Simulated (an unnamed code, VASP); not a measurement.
## ScAl: VASP beside the unnamed code

```
Sc Al
1.0
     2.27803   -5.34786    0.03687
     2.10114    5.27497    0.01383
     0.04419   -0.00827    3.74595
Sc Al
2 2
Direct
  0.85497 0.11383 0.24647
  0.13206 0.86014 0.74666
  0.57293 0.38400 0.23971
  0.40130 0.57753 0.75582
```

Change from the starting cell: kmesh displaced: [4, 4, 4] Gamma-centred.

Alike in both runs: task single point; functional PBEsol; k mesh 4 × 4 × 4; occupations gaussian, width 0.1 eV; no spin polarisation.

```csv
,VASP,unnamed code
version,VASP 6.6.1,unnamed code
potentials or method,"VASP PAW PBE potentials, release 64 (Sc_sv, Al), cutoff 520 eV","scalar-relativistic, plane waves, PAW"
valence electrons in the cell,28,28
```

|  | VASP | unnamed code | unnamed code less VASP |
| --- | --- | --- | --- |
| gap on the k mesh at the Fermi level (eV) | none | none | - |
| pressure (GPa) | -3.3 | -3.4 | -0.09 |
| traceless stress, the component that is largest in VASP (GPa) | 1.87 | 1.86 | -0.012 |
| rms of the force components (eV/Å) | 0.279 | 0.278 | -0.0010 |

VASP's potentials were made for PBE, not for PBEsol. Atom by atom the forces differ by 0.001 eV/Å (rms over components). A gap of «none» marks a metal or a gap that the smearing closes.

The k mesh is coarse, so the values compare programs but aren't converged.
